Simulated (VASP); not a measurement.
# V (P6_3/mmc) in VASP: further runs

V is run at these levels: PBE; tasks: single point.

Everything below comes from runs of VASP 6.6.1. Logs are shortened: lines on timing, memory, paths and dates and some standing lists are left out, and cuts for length are marked.

## 1. The cell of the first run

The structure is hexagonal, space group P6_3/mmc (No. 194). The conventional cell has a = 2.664 Å, b = 2.664 Å, c = 9.371 Å, α = 90.00°, β = 90.00°, γ = 120.00°. Within 3.5 Å of V (site symmetry -3m) lie 12 V at 2.66 to 2.80 Å. Within 3.5 Å of V (site symmetry -6m2) lie 12 V at 2.66 to 2.80 Å.

This isn't the form of V at room conditions, which is bcc.

## 2. Single point, PBE, collinear spin, ferromagnetic start (14.40 Å³/atom)

Contents of INCAR:

```
ALGO = Normal ; EDIFF = 1E-6
ENCUT = 520 ; GGA = PE
ISIF = 2 ; ISMEAR = -1
ISPIN = 2 ; LASPH = T
LCHARG = F ; LMAXMIX = 4
LORBIT = 11 ; LREAL = F
LWAVE = F ; MAGMOM = 1 1 1 1
NBANDS = 38 ; NELM = 150
PREC = Accurate ; SIGMA = 0.05
```

Contents of KPOINTS:

```
k-points
0
Gamma
  15 15 4
```

Contents of POSCAR:

```
V
1.0
    2.6641552763      0.0000000000      0.0000000000
   -1.3320776381      2.3072261489      0.0000000000
    0.0000000000      0.0000000000      9.3714164336
V
4
Direct
    0.0000000000      0.0000000000      0.0000000000
    0.0000000000      0.0000000000      0.5000000000
    0.3333333333      0.6666666667      0.2500000000
    0.6666666667      0.3333333333      0.7500000000
```

Potentials or basis: VASP PAW PBE potentials, release 64 (V_sv).

On the command line:

```console
> cat potpaw_PBE.64/V_sv/POTCAR > POTCAR
> mpirun -np 1 vasp_std > vasp.out
```

OUTCAR:

```text
EDIFF = 1E-6
   ENCUT = 520
   GGA = PE
   ISIF = 2
   ISMEAR = -1
   ISPIN = 2
   LASPH = T
   LORBIT = 11
   LREAL = F
   NELM = 150
   PREC = Accurate

 ion  position               nearest neighbor table
   1  0.000  0.000  0.000-   3 2.80   4 2.80   3 2.80   4 2.80   4 2.80   3 2.80
   2  0.000  0.000  0.500-   3 2.80   4 2.80   3 2.80   4 2.80   4 2.80   3 2.80
   3  0.333  0.667  0.250-   1 2.80   2 2.80   1 2.80   2 2.80   1 2.80   2 2.80
   4  0.667  0.333  0.750-   1 2.80   2 2.80   1 2.80   2 2.80   1 2.80   2 2.80

  LATTYP: Found a hexagonal cell.
 ALAT       =     2.6641552763
 C/A-ratio  =     3.5175939319

  Lattice vectors:

 A1 = (   2.6641552763,   0.0000000000,   0.0000000000)
 A2 = (  -1.3320776381,   2.3072261489,   0.0000000000)
 A3 = (   0.0000000000,   0.0000000000,   9.3714164336)

Analysis of symmetry for initial positions (statically):
=====================================================================
 Subroutine PRICEL returns:
 Original cell was already a primitive cell.

 Routine SETGRP: Setting up the symmetry group for a
 hexagonal supercell.

 Subroutine GETGRP returns: Found 24 space group operations
 (whereof 12 operations were pure point group operations)
 out of a pool of 24 trial point group operations.

The static configuration has the point symmetry D_3d.
 The point group associated with its full space group is D_6h.

Analysis of symmetry for dynamics (positions and initial velocities):
=====================================================================
 Subroutine PRICEL returns:
 Original cell was already a primitive cell.

 Routine SETGRP: Setting up the symmetry group for a
 hexagonal supercell.

 Subroutine GETGRP returns: Found 24 space group operations
 (whereof 12 operations were pure point group operations)
 out of a pool of 24 trial point group operations.

The dynamic configuration has the point symmetry D_3d.
 The point group associated with its full space group is D_6h.

Analysis of structural, dynamic, and magnetic symmetry:
=====================================================================
 Subroutine PRICEL returns:
 Original cell was already a primitive cell.

 Routine SETGRP: Setting up the symmetry group for a
 hexagonal supercell.
[... 133 lines left out ...]
  Thomas-Fermi vector in A             =   2.682148
   LORBIT       =     11    0 simple, 1 ext, 2 COOP (PROOUT), +10 PAW based schemes
   GGA     = PE    functional components
   LHFCALC =     F    Hartree Fock is set to
   AEXX    =    0.0000 exact exchange contribution
   IVDW    =     0    specifies the selected vdW correction
   LEPSILON=     F    determine dielectric tensor
   LRPA    =     F    only Hartree local field effects (RPA)
 spin polarized calculation
  energy-cutoff  :      520.00
  volume of cell :       57.60
 maximum number of plane-waves:      1593
 NGX is ok and might be reduce to    20

 number of electron      51.9999987 magnetization       0.0000443

 number of electron      51.9999987 magnetization      -0.0000220

 Free energy of the ion-electron system (eV)
  ---------------------------------------------------
  ext. energy  EPLUGINS =         0.00000000
  ---------------------------------------------------
  free energy    TOTEN  =       -35.01104102 eV

  energy without entropy =      -34.95541637  energy(sigma->0) =      -34.98322869

 E-fermi :   9.2068     XC(G=0): -12.5389

 val. band max:        9.2019723895   @ k =   0.2667   0.2000   0.5000
 cond. band min:       9.2068978360   @ k =   0.1333  -0.0000   0.0000
 fundamental gap:      0.0049254466
 Fermi energy:         9.2068339521

 spin component 1

 k-point     1 :       0.0000    0.0000    0.0000
  band No.  band energies     occupation
      1     -54.8799      1.00000
      2     -54.8486      1.00000
      3     -54.7946      1.00000
      4     -54.7627      1.00000
      5     -28.9502      1.00000
      6     -28.6619      1.00000
[... 973 lines left out ...]
     37      14.5272      0.00000
     38      15.1832      0.00000

 [... further k-points ...]

 spin component 2

 k-point     1 :       0.0000    0.0000    0.0000
  band No.  band energies     occupation
      1     -54.8798      1.00000
      2     -54.8484      1.00000
      3     -54.7948      1.00000
      4     -54.7629      1.00000
      5     -28.9502      1.00000
      6     -28.6617      1.00000
[... 973 lines left out ...]
     37      14.5271      0.00000
     38      15.1834      0.00000

 [... further k-points ...]

------------------------ aborting loop because EDIFF is reached ----------------------------------------

  FORCE on cell =-STRESS in cart. coord.  units (eV):
  Direction    XX          YY          ZZ          XY          YZ          ZX
  --------------------------------------------------------------------------------------
  -------------------------------------------------------------------------------------
  Total       -2.1116030     -2.1116030     -2.3586017     -0.0000000      0.0000000     -0.0000000
  in kB      -58.7310710    -58.7310710    -65.6009686     -0.0000000      0.0000000     -0.0000000
  external PRESSURE =     -61.0210368 kB  Pullay stress =       0.0000000 kB

 VOLUME and BASIS-vectors are now :
 -----------------------------------------------------------------------------
  energy-cutoff  :      520.00
  volume of cell :       57.60
      direct lattice vectors                 reciprocal lattice vectors
     2.664155276  0.000000000  0.000000000     0.375353497  0.216710443  0.000000000
    -1.332077638  2.307226149  0.000000000     0.000000000  0.433420885  0.000000000
     0.000000000  0.000000000  9.371416434     0.000000000  0.000000000  0.106707455

 POSITION                                       TOTAL-FORCE (eV/Angst)
 -----------------------------------------------------------------------------------
      0.00000      0.00000      0.00000        -0.000000      0.000000      0.000000
      0.00000      0.00000      4.68571        -0.000000      0.000000      0.000000
     -0.00000      1.53815      2.34285        -0.000000     -0.000000      0.000000
      1.33208      0.76908      7.02856         0.000000      0.000000     -0.000000
 -----------------------------------------------------------------------------------
    total drift:                                0.000000     -0.000000      0.000000

  FREE ENERGIE OF THE ION-ELECTRON SYSTEM (eV)
  ---------------------------------------------------
  free  energy   TOTEN  =       -35.0110410226 eV

  energy  without entropy=      -34.9554163661  energy(sigma->0) =      -34.98322869

 total charge

# of ion       s       p       d       tot
------------------------------------------
    1        2.332   6.211   3.002  11.546
    2        2.332   6.211   3.002  11.546
    3        2.329   6.200   3.025  11.554
    4        2.329   6.200   3.025  11.554
--------------------------------------------------
tot          9.322  24.823  12.054  46.199

 magnetization (x)

# of ion       s       p       d       tot
------------------------------------------
    1        0.000   0.000   0.000   0.000
    2        0.000   0.000   0.000   0.000
    3       -0.000  -0.000  -0.000  -0.000
    4       -0.000  -0.000  -0.000  -0.000
--------------------------------------------------
tot         -0.000   0.000  -0.000  -0.000
```

Wall time 4.7 min (1 thread of Intel Xeon 6975P-C (Granite Rapids), shared host); peak memory 0.34 GiB.

Results:

```yaml
Free_energy: -35.0110 eV
Pressure: -6.1 GPa
Band_gap_on_the_k_mesh: zero (filled and empty bands overlap)
Net_moment: 0.00 μB per cell
Valence_electrons_inside_the_program's_atomic_spheres: V 11.55
```

Caveat: the cell stands under tension; the moments typed at the start vanished in this run.

## 3. Single point, PBE, collinear spin, ferromagnetic start (14.95 Å³/atom)

This run uses another cell than the first one, of 14.95 Å³/atom.

Contents of INCAR:

```
PREC     = Accurate       # precision mode
ENCUT    = 520            # plane-wave cutoff, eV
EDIFF    = 1E-6           # SCF threshold, eV
ISMEAR   = -1             # smearing method
SIGMA    = 0.05           # smearing width, eV
LREAL    = False          # projectors in reciprocal space
LASPH    = True           # aspherical terms in the spheres
NELM     = 150            # most SCF steps
ALGO     = Normal         # electronic algorithm
ISIF     = 2              # what is computed and relaxed
LWAVE    = False          # write WAVECAR
LCHARG   = False          # write CHGCAR
ISPIN    = 2              # spin polarisation
MAGMOM   = 1 1 1 1        # initial moments
LORBIT   = 11             # projections on sites
LMAXMIX  = 4              # l up to which the mixer works
GGA      = PE             # functional
NBANDS   = 38             # bands
```

Contents of KPOINTS:

```
regular mesh
0
Gamma
  15 15 4
```

Contents of POSCAR:

```
V
1.0
    2.6978823412      0.0000000000      0.0000000000
   -1.3489411706      2.3364346439      0.0000000000
    0.0000000000      0.0000000000      9.4900545526
V
4
Direct
    0.0000000000      0.0000000000      0.0000000000
    0.0000000000      0.0000000000      0.5000000000
    0.3333333333      0.6666666667      0.2500000000
    0.6666666667      0.3333333333      0.7500000000
```

Potentials or basis: VASP PAW PBE potentials, release 64 (V_sv).

On the command line:

```console
> cat potpaw_PBE.64/V_sv/POTCAR > POTCAR
> mpirun -np 1 vasp_std > vasp.out
```

It took 4.5 min on 1 thread of Intel Xeon 6975P-C (Granite Rapids), shared host; peak memory 0.36 GiB.

Results (log left out):

- Free energy: -34.8901 eV
- Pressure: -11.4 GPa
- Band gap on the k mesh: zero (filled and empty bands overlap)
- Net moment: 0.00 μB per cell
- Valence electrons inside the program's atomic spheres: V 11.49, 11.50 (each value once)

Stress tensor (GPa, compression positive):
```
-11.14   0.00   0.00
  0.00 -11.14   0.00
  0.00   0.00 -11.78
```

Levels at points of the mesh, in eV from the Fermi level:
Spin up:
```
           k point  band 24  band 25  band 26  band 27  band 28  band 29
(0.00, 0.00, 0.00)    -0.04     0.23     0.23     0.27     0.27     0.47
(0.00, 0.00, 0.50)    -0.49     0.28     0.28     0.28     0.28     0.46
```
Spin down:
```
           k point  band 22  band 23  band 24  band 25  band 26  band 27  band 28  band 29  band 30  band 31
(0.00, 0.00, 0.00)    -0.79    -0.31    -0.04     0.23     0.23     0.27     0.27     0.47     0.47     0.52
(0.00, 0.00, 0.50)    -0.61    -0.49    -0.49     0.28     0.28     0.28     0.28     0.46     0.46     0.46
```

Caveat: the cell stands under tension; the moments typed at the start vanished in this run.

(Continued in part 2 of 2.)
